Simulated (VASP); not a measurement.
Write the native input for VASP 6.6.1 that does the following.

```
Task                   : single point
Functional             : PBE
Potentials or basis    : VASP PAW PBE potentials, release 64 (Yb)
Cutoff                 : 520 eV
k mesh                 : 13 × 13 × 13
Occupations            : fermi-dirac, width 0.05 eV
Spin                   : no spin polarisation
Dipole correction      : no
Further INCAR settings : ALGO = Normal; EDIFF = 1e-07; NBANDS = 18
```

The structure of Yb lies in POSCAR:

```
Yb
1.0
    0.0000000000      2.5937522399      2.5937522399
    2.5937522399      0.0000000000      2.5937522399
    2.5937522399      2.5937522399      0.0000000000
Yb
1
Direct
    0.0000000000      0.0000000000      0.0000000000
```

This cell differs from its parent crystal: volume scaled by 0.98.

One way to write it, as run:

INCAR

```
SYSTEM = Yb
  ALGO = Normal
  EDIFF = 1E-7
  ENCUT = 520
  GGA = PE
  ISIF = 2
  ISMEAR = -1
  LASPH = .True.
  LCHARG = .False.
  LREAL = .False.
  LWAVE = .False.
  NBANDS = 18
  NELM = 60
  PREC = Accurate
  SIGMA = 0.05
```

KPOINTS

```
k-points
0
Gamma
  13 13 13
  0 0 0
```

Potentials or basis: VASP PAW PBE potentials, release 64 (Yb).

Command:

```bash
$ cat potpaw_PBE.64/Yb/POTCAR > POTCAR
$ mpirun -np 1 vasp_std > vasp.out
```

It gave:

```json
{"Pressure": "0.4 GPa", "Band gap on the k mesh": "0.04 eV, indirect (least direct gap 0.16 eV)"}
```

Caveat: spin-orbit coupling is left out, which moves the levels of the heavy elements.

It took 2.3 min on 1 thread of Intel(R) Xeon(R) Platinum 8259CL CPU @ 2.50GHz (Skylake/Cascade Lake), with other jobs on the host, peak memory 0.2 GiB.
